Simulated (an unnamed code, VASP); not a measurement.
**Two plane-wave programs on BAs**

```xyz
2
Lattice="0.0000 2.3885 2.3885 2.3885 0.0000 2.3885 2.3885 2.3885 0.0000" Properties=species:S:1:pos:R:3 pbc="T T T"
B    -0.0562   -0.0993   -0.0747
As    1.1615    1.1116    1.1409
```

Alike in both runs: task single point; functional PBE; k mesh 5 × 5 × 5; occupations fermi-dirac, width 0.1 eV; no spin polarisation.

```csv
,VASP,unnamed code
version,VASP 6.6.1,unnamed code
potentials or method,"VASP PAW PBE potentials, release 64 (B, As), cutoff 500 eV","plane waves, PAW"
valence electrons in the cell,8,18
```

The unnamed code gave:

```
rms of the force components (eV/Å) : 0.327
```

Problem. Estimate VASP's values.

Solution. rms of the force components (eV/Å): 0.332.

Atom by atom the forces differ by 0.004 eV/Å (rms over components). VASP's potentials hold 8 valence electrons a cell and the unnamed code's 18, so a difference there can come from the potentials and not from the codes.

The k mesh is coarse, so the values compare programs but aren't converged.
